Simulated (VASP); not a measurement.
Write the native input for VASP 6.6.1 that does the following.

* Task: single point
* Functional: PBE
* Potentials or basis: VASP PAW PBE potentials, release 64 (Cd, In_d, S)
* Cutoff: 520 eV
* k mesh: 6 × 6 × 3
* Occupations: fermi-dirac, width 0.15 eV
* Spin: no spin polarisation
* Dipole correction: no
* Further INCAR settings: ALGO = Normal; EDIFF = 1e-06; NBANDS = 26

The structure of CdInS2 lies in POSCAR:

```
CdInS2
1.0
    3.9311440498      0.0000000000      0.0000000000
   -1.9655720249      3.4044706131      0.0000000000
    0.0000000000      0.0000000000      6.8646337763
Cd In S
1 1 2
Direct
    0.0000000000      0.0000000000      0.0000000000
    0.0000000000      0.0000000000      0.5000000000
    0.6666666667      0.3333333333      0.7603625428
    0.3333333333      0.6666666667      0.2396374572
```

These files were run (other wordings do the same):

INCAR

```
SYSTEM = CdInS2
PREC = Accurate
ENCUT = 520
EDIFF = 1E-6
ISMEAR = -1
SIGMA = 0.15
LREAL = .False.
LASPH = .True.
NELM = 100
ALGO = Normal
ISIF = 2
LWAVE = .False.
LCHARG = .False.
GGA = PE
NBANDS = 26
```

KPOINTS

```
regular mesh
0
Gamma
  6 6 3
  0 0 0
```

Potentials or basis: VASP PAW PBE potentials, release 64 (Cd, In_d, S).

The run is started by

```sh
$ cat potpaw_PBE.64/Cd/POTCAR potpaw_PBE.64/In_d/POTCAR potpaw_PBE.64/S/POTCAR > POTCAR
$ mpirun -np 1 vasp_std > vasp.out
```

Results of the run:

```
Pressure               : -1.9 GPa
Largest force          : 0.023 eV/Å
Band gap on the k mesh : zero (an odd number of electrons rules out a gap without spin polarisation)
```

Caveat: spin-orbit coupling is left out, which moves the levels of the heavy elements; an odd number of electrons without spin polarisation forces a metal; a magnetic or distorted state may lie lower.

It took 23 s on 1 thread of AMD EPYC 9R45 96-Core Processor (Zen 5), with other jobs on the host, peak memory 0.19 GiB.
